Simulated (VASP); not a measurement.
Write the native input for VASP 6.6.1 that does the following.

```
Task                   : single point
Functional             : PBE
Potentials or basis    : VASP PAW PBE potentials, release 64 (B, Br)
Cutoff                 : 500 eV
k mesh                 : 11 × 11 × 9
Occupations            : gaussian, width 0.02 eV
Spin                   : no spin polarisation
Dipole correction      : no
Further INCAR settings : ALGO = Normal; EDIFF = 1e-06; NBANDS = 14
```

The structure of B2Br lies in POSCAR:

```
B2Br
1.0
    3.5301210000      0.0000000000      0.0000000000
   -1.7650600000      3.0571740000      0.0000000000
    0.0000000000      0.0000000000      3.8044920000
B Br
2 1
Direct
    0.3333000000      0.6667000000      0.5000000000
    0.6666000000      0.3333000000      0.5000000000
    0.0000000000      0.0000000000      0.0000000000
```

One way to write it, as run:

INCAR

```
PREC = Accurate
ENCUT = 500
EDIFF = 1E-6
ISMEAR = 0
SIGMA = 0.02
LREAL = F
LASPH = T
NELM = 120
ALGO = Normal
ISIF = 2
LWAVE = F
LCHARG = F
GGA = PE
NBANDS = 14
GGA_COMPAT = F
```

KPOINTS

```
Automatic mesh
0
Gamma
  11 11 9
```

Potentials or basis: VASP PAW PBE potentials, release 64 (B, Br).

Launch:

```console
$ cat potpaw_PBE.64/B/POTCAR potpaw_PBE.64/Br/POTCAR > POTCAR
$ mpirun -np 1 vasp_std > vasp.out
```

Results of the run:

The pressure is -7.6 GPa and the band gap on the k mesh is zero (an odd number of electrons rules out a gap without spin polarisation).

Caveat: the stress differs along the axes, from -19 to 16 GPa; an odd number of electrons without spin polarisation forces a metal; a magnetic or distorted state may lie lower.

Run time: 110 s on 1 thread of Intel(R) Xeon(R) Processor (Emerald Rapids) (shared host), peak memory 0.22 GiB.
